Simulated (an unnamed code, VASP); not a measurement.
## One calculation of Os, two programs

The input INCAR:

```
SYSTEM = Os
AGGAC = 1.0
AGGAX = 1.0
ALDAC = 0.0
ALDAX = 1.0
ALGO = Normal
EDIFF = 1E-6
ENCUT = 520
GGA = B5
ISIF = 2
ISMEAR = -1
LASPH = .TRUE.
LCHARG = .FALSE.
LREAL = .FALSE.
LWAVE = .FALSE.
NBANDS = 24
NELM = 60
PREC = Accurate
SIGMA = 0.1
```

KPOINTS

```
k-points
0
G
  15 15 4
  0 0 0
```

Contents of POSCAR:

```
Os
1.0
    2.7459938951      0.0000000000      0.0000000000
   -1.3729969475      2.3781004718      0.0000000000
    0.0000000000      0.0000000000      8.8036037796
Os
4
Direct
    0.0000000000      1.0000000000      0.0000000000
    1.0000000000      1.0000000000      0.5000000000
    0.3333333333      0.6666666667      0.2500000000
    0.6666666667      0.3333333333      0.7500000000
```

Input for the unnamed code:

```yaml
crystal:
  lattice:
    - [2.7459938951, 0.0, 0.0]
    - [-1.3729969475, 2.3781004718, 0.0]
    - [0.0, 0.0, 8.8036037796]
  atoms:
    - { symbol: Os, position: [0.0, 1.0, 0.0] }
    - { symbol: Os, position: [1.0, 1.0, 0.5] }
    - { symbol: Os, position: [0.3333333333, 0.6666666667, 0.25] }
    - { symbol: Os, position: [0.6666666667, 0.3333333333, 0.75] }
hamiltonian:
  xc: blyp
  pseudopotentials:
    kind: paw
    paw:
      Os: "pseudopotentials/Os.paw"
basis:
  ecutwfc: 420
  fft_grid_basis: typed
kpoints:
  mp_grid: { grid: [15, 15, 4], shift: [0, 0, 0] }
magnetization:
  spin_polarized: false
scf:
  occupations: { method: fermi_dirac, width: 0.1 }
  lower_state_search: "off"
output:
  stress: true
```

Alike in both runs: task single point; functional BLYP; k mesh 15 × 15 × 4; occupations fermi-dirac, width 0.1 eV; no spin polarisation.

```csv
,VASP,unnamed code
version,VASP 6.6.1,unnamed code
potentials or method,"VASP PAW PBE potentials, release 64 (Os)","plane waves (420 eV) with PAW, scalar-relativistic"
plane-wave cutoff (eV),520,420
valence electrons in the cell,32,64
```

The unnamed code gave:

| Property | Result |
| --- | --- |
| pressure (GPa) | 15.1 |
| traceless stress, the component that is largest in VASP (GPa) | 1.50 |

Problem. Which values does VASP return?

Solution. Pressure (GPa): 18.4; traceless stress, the component that is largest in VASP (GPa): 1.59.

VASP's potentials were made for PBE, not for BLYP. VASP's potentials hold 32 valence electrons a cell and the unnamed code's 64, so a difference there can come from the potentials and not from the codes.

Neither program's run includes spin-orbit coupling.

Run times:

- unnamed code: 2.6 s of wall time on 2 threads of an Arm Neoverse V2.

Each run was timed once on a host shared with other jobs, which can slow it. A time includes anything else that the run computed. The unnamed code was a development build. These times show the scale of the cost.
